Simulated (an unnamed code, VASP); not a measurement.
# One calculation of Mg, two programs

File INCAR:

```
PREC     = Accurate       # precision mode
ENCUT    = 600            # plane-wave cutoff, eV
EDIFF    = 1E-6           # SCF threshold, eV
ISMEAR   = 0              # smearing method
SIGMA    = 0.1            # smearing width, eV
LREAL    = False          # projectors in reciprocal space
LASPH    = True           # aspherical terms in the spheres
NELM     = 80             # most SCF steps
ALGO     = Fast           # electronic algorithm
ISIF     = 3              # what is computed and relaxed
LWAVE    = False          # write WAVECAR
LCHARG   = False          # write CHGCAR
GGA      = PE             # functional
IBRION   = 2              # ionic algorithm
NSW      = 90             # ionic steps
EDIFFG   = -0.04          # ionic threshold
```

File KPOINTS:

```
Automatic mesh
0
Gamma
  8 8 8
```

POSCAR

```
Mg
1.0
   -1.4350389300      1.7186403000      2.5501216900
    1.4350389300     -1.7186403000      2.5501216900
    1.4350389300      1.7186403000     -2.5501216900
Mg
1
Direct
    0.0000000000      0.5000000000      0.5000000000
```

Input for the unnamed code:

```yaml
crystal:
  lattice:
    - [-1.43503893, 1.7186403, 2.55012169]
    - [1.43503893, -1.7186403, 2.55012169]
    - [1.43503893, 1.7186403, -2.55012169]
  atoms:
    - { symbol: Mg, position: [0.0, 0.5, 0.5] }
basis:
  ecutwfc: 420
kpoints:
  mp_grid: { grid: [8, 8, 8] }
hamiltonian:
  xc: pbe
scf:
  occupations: { method: gaussian, width: 0.1 }
  lower_state_search: "off"
output:
  forces: true
  stress: true
  eigenvalues: true
relax:
  adjacent_minimum: "off"
  f_tol: 0.04
  max_steps: 70
  cell: { stress_tol: 0.4 }
```

Alike in both runs: task relaxation of cell and atoms; functional PBE; k mesh 8 × 8 × 8; occupations gaussian, width 0.1 eV; no spin polarisation.

|  | VASP | unnamed code |
| --- | --- | --- |
| version | VASP 6.6.1 | unnamed code |
| potentials or method | VASP PAW PBE potentials, release 64 (Mg) | scalar-relativistic, plane waves, PAW |
| plane-wave cutoff (eV) | 600 | 420 |
| valence electrons in the cell | 2 | 10 |

VASP gave:

| Item | Value |
| --- | --- |
| gap on the k mesh at the Fermi level, each at its own relaxed structure (eV) | none |
| relaxed volume (Å³/atom) | 23.13 |
| relaxed length of the cell vector where the two differ most in proportion (Å) | 3.208 |

Task: Which values does the unnamed code return?

Result: gap on the k mesh at the Fermi level, each at its own relaxed structure (eV): none; relaxed volume (Å³/atom): 23.22; relaxed length of the cell vector where the two differ most in proportion (Å): 3.207.

A gap of «none» marks a metal or a gap that the smearing closes. VASP's potentials hold 2 valence electrons a cell and the unnamed code's 10, so a difference there can come from the potentials and not from the codes.

Cost of the runs:

|  | unnamed code | VASP |
| --- | --- | --- |
| wall time | 6.9 s | not given |
| run on | 1 thread | 1 core |
| processor | Arm Neoverse V2 | Intel Xeon 8259CL |
| launch command | `dft run input.yaml --threads 1 --pin off --max-ram 2560MiB --backend cpu --events-out ev --progress --plain --runs-dir out` | `mpirun -np 1 vasp_std > vasp.out` |

Each run was timed once on a host shared with other jobs, which can slow it. The unnamed code's time covers its whole relaxation, of 6 steps. The unnamed code was a development build. These times show the scale of the cost.
